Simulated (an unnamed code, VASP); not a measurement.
Two plane-wave programs on Si2SnGe

```xyz
4
Lattice="2.0648 1.1921 6.7625 -2.0648 1.1921 6.7625 0.0000 -2.3843 6.7625" Properties=species:S:1:pos:R:3 pbc="T T T"
Si    0.0000    0.0000    0.1055
Si    0.0000    0.0000   10.0484
Sn    0.0000    0.0000   12.6735
Ge    0.0000    0.0000    2.5321
```

Alike in both runs: task electric field gradients; functional PBE; k mesh 12 × 12 × 12; occupations fermi-dirac, width 0.15 eV; no spin polarisation.

```csv
,VASP,unnamed code
version,VASP 6.6.1,unnamed code
potentials or method,"VASP PAW PBE potentials, release 64 (Si, Sn_d, Ge_d), cutoff 410 eV","scalar-relativistic, plane waves, PAW"
valence electrons in the cell,36,36
```

The unnamed code gave:

- gap on the k mesh at the Fermi level (eV): none
- size of Vzz on the site where it differs most (V/Å²): 21.2

Q: Estimate VASP's values.

A: gap on the k mesh at the Fermi level (eV): none; size of Vzz on the site where it differs most (V/Å²): 21.6.

A gap of «none» marks a metal or a gap that the smearing closes.

Cost of the runs:

- unnamed code: 13 s of wall time on 2 threads of a virtual AMD Turin (Zen 5), started by `dft run input.yaml --threads 2 --pin off --max-ram 6144MiB --backend cpu --events-out ev --progress --plain --runs-dir out`.

Each run was timed once on a shared host, so it is rough. A run may also have computed things that aren't shown. The unnamed code was a development build. These times show the scale of the cost.
